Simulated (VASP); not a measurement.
ZnIF, 3 atoms in the cell. The cell holds a slab with vacuum, 3 atoms: a = 3.617 Å, b = 3.617 Å, c = 29.239 Å, α = 90.00°, β = 90.00°, γ = 120.00°. 

```yaml
Program: VASP 6.6.1
Task: single point
Functional: r2SCAN
Potentials_or_basis: VASP PAW PBE potentials, release 64 (Zn, F, I)
Cutoff: 520 eV
k_mesh: 12 × 12 × 1
Occupations: fermi-dirac, width 0.02 eV
Spin: no spin polarisation
Dipole_correction: yes
Further_INCAR_settings: ALGO = Normal; EDIFF = 1e-06; NBANDS = 20
```

Potentials or basis: VASP PAW PBE potentials, release 64 (Zn, F, I).

Launch:

```bash
$ cat potpaw_PBE.64/Zn/POTCAR potpaw_PBE.64/F/POTCAR potpaw_PBE.64/I/POTCAR > POTCAR
$ cp INCAR.step1 INCAR
$ mpirun -np 1 vasp_std > vasp.out
$ cp INCAR.step2 INCAR
$ mpirun -np 1 vasp_std > vasp.out
```

Hardware: 1 thread of Oxide Virtual Turin-like Processor, with other jobs on the host.

Problem. Estimate the wall time of this run.

Solution. It took 18 min on 1 thread of Oxide Virtual Turin-like Processor (shared host), peak memory 0.51 GiB. Counts: k points 19.
